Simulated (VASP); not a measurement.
# ZnO (P6_3mc) in VASP: further runs

ZnO is run at these levels: PBE; tasks: single point, relaxation of cell and atoms.

Everything below comes from runs of VASP 6.6.1. Logs are shortened: lines on timing, memory, paths and dates and some standing lists are left out, and cuts for length are marked.

## 1. The cell of the first run

It takes space group P6_3mc (No. 186, hexagonal). Conventional cell: a = 3.279 Å, b = 3.279 Å, c = 5.293 Å, α = 90.00°, β = 90.00°, γ = 120.00°. Zn (site symmetry 3m) has 4 O at 2.00 to 2.01 Å within 2.6 Å. Within 2.6 Å of O (site symmetry 3m) lie 4 Zn at 2.00 to 2.01 Å.

## 2. Single point, PBE

File INCAR:

```
SYSTEM = ZnO
  PREC = Accurate
  ENCUT = 600
  EDIFF = 1E-6
  ISMEAR = 0
  SIGMA = 0.02
  LREAL = .False.
  LASPH = .True.
  NELM = 120
  ALGO = Normal
  ISIF = 2
  LWAVE = .False.
  LCHARG = .False.
  GGA = PE
  NBANDS = 26
  GGA_COMPAT = .False.
```

File KPOINTS:

```
regular mesh
0
Gamma
  9 9 6
  0 0 0
```

File POSCAR:

```
ZnO
1.0
    3.2793501819      0.0000000000      0.0000000000
   -1.6396750909      2.8400005654      0.0000000000
    0.0000000000      0.0000000000      5.2934489271
Zn O
2 2
Direct
    0.6666666667      0.3333333333      0.5006142066
    0.3333333333      0.6666666667      0.0006142066
    0.6666666667      0.3333333333      0.8796957934
    0.3333333333      0.6666666667      0.3796957934
```

Potentials or basis: VASP PAW PBE potentials, release 64 (Zn, O).

Launch:

```
$ cat potpaw_PBE.64/Zn/POTCAR potpaw_PBE.64/O/POTCAR > POTCAR
$ mpirun -np 1 vasp_std > vasp.out
```

OUTCAR:

```text
SYSTEM = ZnO
   PREC = Accurate
   ENCUT = 600
   EDIFF = 1E-6
   ISMEAR = 0
   LREAL = .False.
   LASPH = .True.
   NELM = 120
   ISIF = 2
   GGA = PE

 ion  position               nearest neighbor table
   1  0.667  0.333  0.501-   4 2.00   4 2.00   4 2.00   3 2.01
   2  0.333  0.667  0.001-   3 2.00   3 2.00   3 2.00   4 2.01
   3  0.667  0.333  0.880-   2 2.00   2 2.00   2 2.00   1 2.01
   4  0.333  0.667  0.380-   1 2.00   1 2.00   1 2.00   2 2.01

  LATTYP: Found a hexagonal cell.
 ALAT       =     3.2793501819
 C/A-ratio  =     1.6141761732

  Lattice vectors:

 A1 = (   3.2793501819,   0.0000000000,   0.0000000000)
 A2 = (  -1.6396750909,   2.8400005654,   0.0000000000)
 A3 = (   0.0000000000,   0.0000000000,   5.2934489271)

Analysis of symmetry for initial positions (statically):
=====================================================================
 Subroutine PRICEL returns:
 Original cell was already a primitive cell.

 Routine SETGRP: Setting up the symmetry group for a
 hexagonal supercell.

 Subroutine GETGRP returns: Found 12 space group operations
 (whereof  6 operations were pure point group operations)
 out of a pool of 24 trial point group operations.

The static configuration has the point symmetry C_3v.
 The point group associated with its full space group is C_6v.

Analysis of symmetry for dynamics (positions and initial velocities):
=====================================================================
 Subroutine PRICEL returns:
 Original cell was already a primitive cell.

 Routine SETGRP: Setting up the symmetry group for a
 hexagonal supercell.

 Subroutine GETGRP returns: Found 12 space group operations
 (whereof  6 operations were pure point group operations)
 out of a pool of 24 trial point group operations.

The dynamic configuration has the point symmetry C_3v.
 The point group associated with its full space group is C_6v.

 Subroutine INISYM returns: Found 12 space group operations
 (whereof  6 operations are pure point group operations),
 and found     1 'primitive' translations

----------------------------------------------------------------------------------------

                                     Primitive cell

  volume of cell :      49.2998

  direct lattice vectors                    reciprocal lattice vectors
     3.279350182  0.000000000  0.000000000     0.304938462  0.176056303  0.000000000
    -1.639675091  2.840000565  0.000000000     0.000000000  0.352112606  0.000000000
     0.000000000  0.000000000  5.293448927     0.000000000  0.000000000  0.188912751

  length of vectors
     3.279350182  3.279350182  5.293448927     0.352112606  0.352112606  0.188912751

  position of ions in fractional coordinates (direct lattice)
     0.666666667  0.333333333  0.500614207
     0.333333333  0.666666667  0.000614207
     0.666666667  0.333333333  0.879695793
     0.333333333  0.666666667  0.379695793

  ion indices of the primitive-cell ions
   primitive index   ion index
                 1           1
                 2           2
                 3           3
                 4           4

----------------------------------------------------------------------------------------

 KPOINTS: regular mesh

Automatic generation of k-mesh.
 Grid dimensions read from file:
 generate k-points for:    9    9    6

 Generating k-lattice:

  Cartesian coordinates                     Fractional coordinates (reciprocal lattice)
     0.033882051  0.019561811  0.000000000     0.111111111 -0.000000000  0.000000000
     0.000000000  0.039123623  0.000000000     0.000000000  0.111111111  0.000000000
     0.000000000  0.000000000  0.031485459     0.000000000  0.000000000  0.166666667

  Length of vectors
     0.039123623  0.039123623  0.031485459

  Shift w.r.t. Gamma in fractional coordinates (k-lattice)
     0.000000000  0.000000000  0.000000000

 Subroutine IBZKPT returns following result:
 ===========================================

 Found     48 irreducible k-points:

 Following reciprocal coordinates:
            Coordinates               Weight
  0.000000  0.000000  0.000000      1.000000
  0.111111 -0.000000  0.000000      6.000000
  0.222222  0.000000  0.000000      6.000000
  0.333333 -0.000000  0.000000      6.000000
  0.444444  0.000000  0.000000      6.000000
  0.111111  0.111111  0.000000      6.000000
[... 16 lines left out ...]
  0.333333  0.222222  0.166667     24.000000
  0.333333  0.333333  0.166667      4.000000
 [... further k-points ...]
   k-points           NKPTS =     48   k-points in BZ     NKDIM =     48   number of bands    NBANDS=     26
   number of dos      NEDOS =    301   number of ions     NIONS =      4
   total plane-waves  NPLWV =  32928
   dimension x,y,z NGX =    28 NGY =   28 NGZ =   42
   dimension x,y,z NGXF=    56 NGYF=   56 NGZF=   84
   ions per type =               2   2
   NGX,Y,Z   is equivalent  to a cutoff of  14.19, 14.19, 13.19 a.u.
   NGXF,Y,Z  is equivalent  to a cutoff of  28.39, 28.39, 26.38 a.u.
 SYSTEM =  ZnO
   PREC   = accura    normal or accurate (medium, high low for compatibility)
   ISTART =      0    job   : 0-new  1-cont  2-samecut
   ICHARG =      2    charge: 1-file 2-atom 10-const
   ISPIN  =      1    spin polarized calculation?
   LNONCOLLINEAR =      F non collinear calculations
   LSORBIT =      F    spin-orbit coupling
   LASPH  =      T    aspherical Exc in radial PAW
   ENCUT  =  600.0 eV  44.10 Ry    6.64 a.u.   6.55  6.55 10.57*2*pi/ulx,y,z
   NELM   =    120;   NELMIN=  2; NELMDL= -5     # of ELM steps
   EDIFF  = 0.1E-05   stopping-criterion for ELM
   LREAL  =      F    real-space projection
   EDIFFG = 0.1E-04   stopping-criterion for IOM
   NSW    =      0    number of steps for IOM
   IBRION =     -1    ionic relax: 0-MD 1-quasi-New 2-CG
   NFREE  =      0    steps in history (QN), initial steepest desc. (CG)
   ISIF   =      2    stress and relaxation
   ISYM   =      2    0-nonsym 1-usesym 2-fastsym
   POTIM  = 0.5000    time-step for ionic-motion
   TEBEG  =    0.0;   TEEND  =   0.0 temperature during run
   PSTRESS=    0.0 pullay stress
   NELECT =      36.0000    total number of electrons
   NUPDOWN=      -1.0000    fix difference up-down
   EMIN   =  10.00;   EMAX   =-10.00  energy-range for DOS
   EFERMI =   0.00;   METHOD = LEGACY
   ISMEAR =     0;   SIGMA  =   0.02  broadening in eV -4-tet -1-fermi 0-gaus
   EFERMI_NEDOS =   21; number of points for ismear=-14 and -15
   IALGO  =     38    algorithm
   IMIX   =      4    mixing-type and parameters
     AMIX     =   0.40;   BMIX     =  1.00
     AMIX_MAG =   1.60;   BMIX_MAG =  1.00
  volume/ion in A,a.u.               =      12.32        83.17
  Fermi-wavevector in a.u.,A,eV,Ry     =   1.474215  2.785861 29.569656  2.173308
  Thomas-Fermi vector in A             =   2.589013
   LORBIT       =      0    0 simple, 1 ext, 2 COOP (PROOUT), +10 PAW based schemes
   GGA     = PE    functional components
   LHFCALC =     F    Hartree Fock is set to
   AEXX    =    0.0000 exact exchange contribution
   IVDW    =     0    specifies the selected vdW correction
   LEPSILON=     F    determine dielectric tensor
   LRPA    =     F    only Hartree local field effects (RPA)
 non-spin polarized calculation
 Gauss-broadening in eV      SIGMA  =   0.02
  energy-cutoff  :      600.00
  volume of cell :       49.30
 maximum number of plane-waves:      1677
 NGX is ok and might be reduce to    28

 number of electron      36.0000014 magnetization

 Free energy of the ion-electron system (eV)
  ---------------------------------------------------
  ext. energy  EPLUGINS =         0.00000000
  ---------------------------------------------------
  free energy    TOTEN  =       -17.86448207 eV

  energy without entropy =      -17.86448207  energy(sigma->0) =      -17.86448207

 E-fermi :   1.0087     XC(G=0): -10.7254

 val. band max:        0.8942090544   @ k =   0.0000   0.0000   0.0000
 cond. band min:       1.6228262194   @ k =   0.0000   0.0000   0.0000
 fundamental gap:      0.7286171650
 Fermi energy:         1.0087499018

 k-point     1 :       0.0000    0.0000    0.0000
  band No.  band energies     occupation
      1     -16.9243      2.00000
      2     -16.2572      2.00000
      3      -4.6428      2.00000
      4      -4.6428      2.00000
      5      -4.6034      2.00000
      6      -4.4885      2.00000
[... 18 lines left out ...]
     25      14.8276      0.00000
     26      14.8276      0.00000

 k-point     2 :       0.1111   -0.0000    0.0000
  band No.  band energies     occupation
      1     -16.8613      2.00000
      2     -16.2292      2.00000
      3      -4.7099      2.00000
      4      -4.6060      2.00000
      5      -4.5650      2.00000
      6      -4.4713      2.00000
[... 18 lines left out ...]
     25      14.8011      0.00000
     26      14.9569      0.00000

 k-point     3 :       0.2222    0.0000    0.0000
  band No.  band energies     occupation
      1     -16.6937      2.00000
      2     -16.1622      2.00000
      3      -4.8389      2.00000
      4      -4.5442      2.00000
      5      -4.5201      2.00000
      6      -4.4102      2.00000
[... 18 lines left out ...]
     25      14.2250      0.00000
     26      14.9241      0.00000

 k-point     4 :       0.3333   -0.0000    0.0000
  band No.  band energies     occupation
      1     -16.4813      2.00000
      2     -16.0996      2.00000
      3      -4.9038      2.00000
      4      -4.5747      2.00000
      5      -4.4424      2.00000
      6      -4.2405      2.00000
[... 18 lines left out ...]
     25      14.1111      0.00000
     26      14.7499      0.00000
[... 496 lines left out ...]
      1     -16.3573      2.00000
      2     -16.0997      2.00000
      3      -4.7325      2.00000
      4      -4.6754      2.00000
      5      -4.3560      2.00000
      6      -4.2970      2.00000
[... 18 lines left out ...]
     25      12.6510      0.00000
     26      15.8284      0.00000

 k-point    23 :       0.3333    0.2222    0.1667
  band No.  band energies     occupation
      1     -16.2211      2.00000
      2     -16.0941      2.00000
      3      -4.6976      2.00000
      4      -4.4964      2.00000
      5      -4.3493      2.00000
      6      -4.1742      2.00000
[... 18 lines left out ...]
     25      13.4156      0.00000
     26      14.8318      0.00000

 k-point    24 :       0.3333    0.3333    0.1667
  band No.  band energies     occupation
      1     -16.1334      2.00000
      2     -16.1334      2.00000
      3      -4.6474      2.00000
      4      -4.3769      2.00000
      5      -4.3769      2.00000
      6      -4.0367      2.00000
[... 18 lines left out ...]
     25      14.1756      0.00000
     26      14.9445      0.00000

 [... further k-points ...]

------------------------ aborting loop because EDIFF is reached ----------------------------------------

  FORCE on cell =-STRESS in cart. coord.  units (eV):
  Direction    XX          YY          ZZ          XY          YZ          ZX
  --------------------------------------------------------------------------------------
  -------------------------------------------------------------------------------------
  Total        0.2306849      0.2306849      0.2210480      0.0000000     -0.0000000      0.0000000
  in kB        7.4969540      7.4969540      7.1837657      0.0000000     -0.0000000      0.0000000
  external PRESSURE =       7.3925579 kB  Pullay stress =       0.0000000 kB

 VOLUME and BASIS-vectors are now :
 -----------------------------------------------------------------------------
  energy-cutoff  :      600.00
  volume of cell :       49.30
      direct lattice vectors                 reciprocal lattice vectors
     3.279350182  0.000000000  0.000000000     0.304938462  0.176056303  0.000000000
    -1.639675091  2.840000565  0.000000000     0.000000000  0.352112606  0.000000000
     0.000000000  0.000000000  5.293448927     0.000000000  0.000000000  0.188912751

 POSITION                                       TOTAL-FORCE (eV/Angst)
 -----------------------------------------------------------------------------------
      1.63968      0.94667      2.64998        -0.000000     -0.000000      0.001226
     -0.00000      1.89333      0.00325        -0.000000      0.000000      0.001226
      1.63968      0.94667      4.65662         0.000000     -0.000000     -0.001226
     -0.00000      1.89333      2.00990         0.000000      0.000000     -0.001226
 -----------------------------------------------------------------------------------
    total drift:                                0.000000      0.000000     -0.000113

  FREE ENERGIE OF THE ION-ELECTRON SYSTEM (eV)
  ---------------------------------------------------
  free  energy   TOTEN  =       -17.8644820723 eV

  energy  without entropy=      -17.8644820723  energy(sigma->0) =      -17.86448207
```

Wall time 2.9 min (1 thread of Intel Xeon 8481C, shared host); peak memory 0.21 GiB.

What came out:

```yaml
Free_energy: -17.8645 eV
Pressure: 0.7 GPa
Band_gap_on_the_k_mesh: 0.73 eV
```

Caveat: semilocal functionals underestimate gaps, and a narrow one can read as zero.

(Continued in part 2 of 2.)
